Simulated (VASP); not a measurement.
# Si2GeN4 (Pm) in VASP: single point with PBE

Aim: the single point of Si2GeN4 with PBE.

All numbers are computed with VASP 6.6.1; they aren't measurements. Logs are shortened: lines on timing, memory, paths and dates and some standing lists are left out, and cuts for length are marked.

## (1) The cell of the first run

It takes space group Pm (No. 6, monoclinic). The conventional cell has a = 7.727 Å, b = 2.962 Å, c = 7.751 Å, α = 90.00°, β = 119.69°, γ = 90.00°. Within 2.3 Å of Si (site symmetry m) lie 4 N at 1.73 to 1.76 Å. Within 2.3 Å of Si (site symmetry m) lie 4 N at 1.74 to 1.75 Å. Within 2.3 Å of Si (site symmetry m) lie 4 N at 1.73 to 1.76 Å. Si (site symmetry m) has 4 N at 1.72 to 1.74 Å within 2.3 Å. Ge (site symmetry m) has 4 N at 1.80 to 1.85 Å within 2.4 Å. Ge (site symmetry m) has 4 N at 1.81 to 1.83 Å within 2.4 Å. Within 2.3 Å of N (site symmetry m) lie 1 Si at 1.73 Å and 2 Ge at 1.82 to 1.83 Å. N (site symmetry m) has 3 Si at 1.72 to 1.74 Å within 2.3 Å.

## (2) Single point, PBE

File INCAR:

```
SYSTEM = Si2GeN4
PREC = Accurate ; ENCUT = 520
EDIFF = 1E-7 ; ISMEAR = -1
SIGMA = 0.02 ; LREAL = .FALSE.
LASPH = .TRUE. ; NELM = 100
ALGO = Normal ; ISIF = 2
LWAVE = .FALSE. ; LCHARG = .TRUE.
GGA = PE ; LELF = .TRUE.
LVHAR = .TRUE. ; NBANDS = 55
```

File KPOINTS:

```
regular mesh
0
G
  4 8 4
  0 0 0
```

File POSCAR:

```
Si2GeN4
1.0
    7.7749024599      0.0000000000      0.0142477891
    0.0000000000      2.9618580326      0.0000000000
   -3.8751051110      0.0000000000      6.6845203012
Si Ge N
4 2 8
Direct
    0.5978597713      0.5000000000      0.8269354584
    0.8203997950      0.0000000000      0.2299671567
    0.7625826612      0.0000000000      0.5917754040
    0.4145401169      0.0000000000      0.1770300456
    0.2294900169      0.5000000000      0.4007879818
    0.1732128827      0.5000000000      0.7716607099
    0.3425019845      0.5000000000      0.6722401778
    0.6682760487      0.0000000000      0.3352810830
    0.6955119852      0.5000000000      0.6659685302
    0.6730726268      0.0000000000      0.9690000876
    0.0183322551      0.0000000000      0.7018091866
    0.9580851450      0.5000000000      0.2982129492
    0.2997177954      0.0000000000      0.3175744352
    0.3464169154      0.5000000000      0.0417567942
```

Potentials or basis: VASP PAW PBE potentials, release 64 (Si, Ge_d, N).

On the command line:

```bash
> cat potpaw_PBE.64/Si/POTCAR potpaw_PBE.64/Ge_d/POTCAR potpaw_PBE.64/N/POTCAR > POTCAR
> mpirun -np 1 vasp_std > vasp.out
```

OUTCAR:

```text
SYSTEM = Si2GeN4
   PREC = Accurate
   ENCUT = 520
   EDIFF = 1E-7
   ISMEAR = -1
   LREAL = .FALSE.
   LASPH = .TRUE.
   NELM = 100
   ISIF = 2
   GGA = PE

 ion  position               nearest neighbor table
   1  0.598  0.500  0.827-   7 1.73   9 1.75  10 1.76  10 1.76   3 3.08   3 3.08   2 3.08   2 3.08

   2  0.820  0.000  0.230-   8 1.74  12 1.75  12 1.75  10 1.75   4 2.97   3 3.05   1 3.08   1 3.08

   3  0.763  0.000  0.592-  11 1.73   8 1.74   9 1.76   9 1.76   4 2.99   2 3.05   1 3.08   1 3.08

   4  0.415  0.000  0.177-  13 1.72   8 1.72  14 1.74  14 1.74   2 2.97   3 2.99
   5  0.229  0.500  0.401-  13 1.80  13 1.80   7 1.82  12 1.85
   6  0.173  0.500  0.772-  11 1.81  11 1.81   7 1.83  14 1.83
   7  0.343  0.500  0.672-   1 1.73   5 1.82   6 1.83
   8  0.668  0.000  0.335-   4 1.72   3 1.74   2 1.74
   9  0.696  0.500  0.666-   1 1.75   3 1.76   3 1.76
  10  0.673  0.000  0.969-   2 1.75   1 1.76   1 1.76
  11  0.018  0.000  0.702-   3 1.73   6 1.81   6 1.81
  12  0.958  0.500  0.298-   2 1.75   2 1.75   5 1.85
  13  0.300  0.000  0.318-   4 1.72   5 1.80   5 1.80
  14  0.346  0.500  0.042-   4 1.74   4 1.74   6 1.83

  LATTYP: Found a simple monoclinic cell.
 ALAT       =     7.7265290576
 B/A-ratio  =     0.3833361669
 C/A-ratio  =     1.0031997953
 COS(beta)  =    -0.4953379464

  Lattice vectors:

 A1 = (  -3.8751051110,   0.0000000000,   6.6845203012)
 A2 = (   0.0000000000,   2.9618580326,   0.0000000000)
 A3 = (  -3.8997973489,   0.0000000000,  -6.6987680903)

Analysis of symmetry for initial positions (statically):
=====================================================================
 Subroutine PRICEL returns:
 Original cell was already a primitive cell.

 Routine SETGRP: Setting up the symmetry group for a
 simple monoclinic supercell.

 Subroutine GETGRP returns: Found  2 space group operations
 (whereof  2 operations were pure point group operations)
 out of a pool of  4 trial point group operations.

The static configuration has the point symmetry C_1h.

Analysis of symmetry for dynamics (positions and initial velocities):
=====================================================================
 Subroutine PRICEL returns:
 Original cell was already a primitive cell.

 Routine SETGRP: Setting up the symmetry group for a
 simple monoclinic supercell.

 Subroutine GETGRP returns: Found  2 space group operations
 (whereof  2 operations were pure point group operations)
 out of a pool of  4 trial point group operations.
[... 140 lines left out ...]
   ISMEAR =    -1;   SIGMA  =   0.02  broadening in eV -4-tet -1-fermi 0-gaus
   EFERMI_NEDOS =   21; number of points for ismear=-14 and -15
   IALGO  =     38    algorithm
   IMIX   =      4    mixing-type and parameters
     AMIX     =   0.40;   BMIX     =  1.00
     AMIX_MAG =   1.60;   BMIX_MAG =  1.00
  volume/ion in A,a.u.               =      11.01        74.28
  Fermi-wavevector in a.u.,A,eV,Ry     =   1.337327  2.527182 24.333265  1.788445
  Thomas-Fermi vector in A             =   2.465885
   LORBIT       =      0    0 simple, 1 ext, 2 COOP (PROOUT), +10 PAW based schemes
   GGA     = PE    functional components
   LHFCALC =     F    Hartree Fock is set to
   AEXX    =    0.0000 exact exchange contribution
   IVDW    =     0    specifies the selected vdW correction
   LEPSILON=     F    determine dielectric tensor
   LRPA    =     F    only Hartree local field effects (RPA)
 non-spin polarized calculation
  energy-cutoff  :      520.00
  volume of cell :      154.10
 maximum number of plane-waves:      4185
 NGX is ok and might be reduce to    60
   NGX = 29   NGY = 11   NGZ = 29

 number of electron      84.0000012 magnetization

 Free energy of the ion-electron system (eV)
  ---------------------------------------------------
  ext. energy  EPLUGINS =         0.00000000
  ---------------------------------------------------
  free energy    TOTEN  =      -107.52188887 eV

  energy without entropy =     -107.52188887  energy(sigma->0) =     -107.52188887

 E-fermi :   6.6330     XC(G=0): -10.8521

 val. band max:        6.1785241325   @ k =   0.0000   0.1250   0.0000
 cond. band min:       9.9370502724   @ k =   0.0000   0.0000   0.0000
 fundamental gap:      3.7585261399
 Fermi energy:         6.6330374649

 k-point     1 :       0.0000    0.0000    0.0000
  band No.  band energies     occupation
      1     -18.2941      2.00000
      2     -18.2742      2.00000
      3     -18.1874      2.00000
      4     -18.1364      2.00000
      5     -18.1325      2.00000
      6     -18.1207      2.00000
[... 1357 lines left out ...]
     53      14.0325      0.00000
     54      14.3771      0.00000

 [... further k-points ...]

 [bands above 54 left out]

------------------------ aborting loop because EDIFF is reached ----------------------------------------

  FORCE on cell =-STRESS in cart. coord.  units (eV):
  Direction    XX          YY          ZZ          XY          YZ          ZX
  --------------------------------------------------------------------------------------
  -------------------------------------------------------------------------------------
  Total        5.2649795      5.4764350      5.1949495      0.0000000      0.0000000      0.0380940
  in kB       54.7415017     56.9400656     54.0133795      0.0000000      0.0000000      0.3960737
  external PRESSURE =      55.2316489 kB  Pullay stress =       0.0000000 kB

 VOLUME and BASIS-vectors are now :
 -----------------------------------------------------------------------------
  energy-cutoff  :      520.00
  volume of cell :      154.10
      direct lattice vectors                 reciprocal lattice vectors
     7.774902460  0.000000000  0.014247789     0.128482484  0.000000000  0.074483001
     0.000000000  2.961858033  0.000000000     0.000000000  0.337625905  0.000000000
    -3.875105111  0.000000000  6.684520301    -0.000273855  0.000000000  0.149440609

 POSITION                                       TOTAL-FORCE (eV/Angst)
 -----------------------------------------------------------------------------------
      1.44384      1.48093      5.53619        -0.018593      0.000000      0.054807
      5.48738      0.00000      1.54891         0.016595      0.000000      0.020484
      3.63581      0.00000      3.96660        -0.060731      0.000000     -0.002707
      2.53700      0.00000      1.18927         0.029864      0.000000     -0.036124
      0.23117      1.48093      2.68235         0.022762      0.000000     -0.010844
     -1.64355      1.48093      5.16065        -0.033430      0.000000     -0.046399
      0.05792      1.48093      4.49848         0.068107      0.000000      0.053923
      3.89653      0.00000      2.25071         0.019997      0.000000      0.012722
      2.82684      1.48093      4.46159        -0.018355      0.000000      0.017434
      1.47810      0.00000      6.48689         0.021632      0.000000      0.025227
     -2.57705      0.00000      4.69152        -0.125865      0.000000     -0.042319
      6.29341      1.48093      2.00706        -0.044794      0.000000     -0.006487
      1.09964      0.00000      2.12710         0.089748      0.000000     -0.082992
      2.53155      1.48093      0.28406         0.033063      0.000000      0.043276
 -----------------------------------------------------------------------------------
    total drift:                                0.000124     -0.000000     -0.000617

  FREE ENERGIE OF THE ION-ELECTRON SYSTEM (eV)
  ---------------------------------------------------
  free  energy   TOTEN  =      -107.5218888653 eV

  energy  without entropy=     -107.5218888653  energy(sigma->0) =     -107.52188887
```

OSZICAR:

```text
N       E                     dE             d eps       ncg     rms          rms(c)
DAV:   1     0.909870644690E+03    0.90987E+03   -0.38595E+04  7837   0.285E+03
DAV:   2     0.650469880554E+02   -0.84482E+03   -0.78216E+03  6228   0.921E+02
DAV:   3    -0.110228597119E+03   -0.17528E+03   -0.17208E+03  5944   0.217E+02
DAV:   4    -0.123873091426E+03   -0.13644E+02   -0.13535E+02  7112   0.730E+01
DAV:   5    -0.124323436377E+03   -0.45034E+00   -0.44916E+00  6920   0.125E+01    0.276E+01
DAV:   6    -0.107507880382E+03    0.16816E+02   -0.57185E+01  8641   0.516E+01    0.114E+01
DAV:   7    -0.107568433948E+03   -0.60554E-01   -0.46215E+00  6640   0.917E+00    0.612E+00
DAV:   8    -0.107523027508E+03    0.45406E-01   -0.33399E-01  8322   0.502E+00    0.175E+00
DAV:   9    -0.107519327483E+03    0.37000E-02   -0.71413E-02  8744   0.183E+00    0.338E-01
DAV:  10    -0.107521003543E+03   -0.16761E-02   -0.58722E-03  6802   0.461E-01    0.174E-01
DAV:  11    -0.107521788054E+03   -0.78451E-03   -0.11688E-03  6736   0.198E-01    0.578E-02
DAV:  12    -0.107521844973E+03   -0.56920E-04   -0.71107E-05  6841   0.751E-02    0.236E-02
DAV:  13    -0.107521880878E+03   -0.35905E-04   -0.64775E-05  6322   0.507E-02    0.884E-03
DAV:  14    -0.107521886417E+03   -0.55384E-05   -0.99385E-06  6849   0.334E-02    0.313E-03
DAV:  15    -0.107521888561E+03   -0.21440E-05   -0.39573E-06  6258   0.133E-02    0.276E-03
DAV:  16    -0.107521888743E+03   -0.18261E-06   -0.75742E-07  7129   0.548E-03    0.163E-03
DAV:  17    -0.107521888854E+03   -0.11044E-06   -0.31643E-07  5498   0.490E-03    0.999E-04
DAV:  18    -0.107521888865E+03   -0.11628E-07   -0.27420E-08  4505   0.128E-03
   1 F= -.10752189E+03 E0= -.10752189E+03  d E =-.282646E-11
```

stdout:

```text
POSCAR found type information on POSCAR SiGeN
 POSCAR found :  3 types and      14 ions
 scaLAPACK will be used
 LDA part: xc-table for (Slater+PW92), standard interpolation
 POSCAR, INCAR and KPOINTS ok, starting setup
 FFT: planning ... GRIDC
 FFT: planning ... GRID_SOFT
 FFT: planning ... GRID
 WAVECAR not read
 entering main loop
```

Wall time 9.4 min (1 thread of Intel Xeon Platinum 8259CL at 2.50GHz (Skylake/Cascade Lake), shared host); peak memory 0.47 GiB.

Results:

* Free energy: -107.5219 eV
* Pressure: 5.5 GPa
* Largest force: 0.133 eV/Å
* Band gap on the k mesh: 3.76 eV, indirect (least direct gap 3.82 eV)

Forces on the atoms (eV/Å):
```
Si  -0.019  0.000  0.055
Si   0.017  0.000  0.020
Si  -0.061  0.000 -0.003
Si   0.030  0.000 -0.036
Ge   0.023  0.000 -0.011
Ge  -0.033  0.000 -0.046
N    0.068  0.000  0.054
N    0.020  0.000  0.013
N   -0.018  0.000  0.017
N    0.022  0.000  0.025
N   -0.126  0.000 -0.042
N   -0.045  0.000 -0.006
N    0.090  0.000 -0.083
N    0.033  0.000  0.043
```

Stress tensor (GPa, compression positive):
```
5.47 0.00 0.04
0.00 5.69 0.00
0.04 0.00 5.40
```

A k mesh can miss the band edges. A hybrid or GW would open this gap; PBE tends to underestimate it.
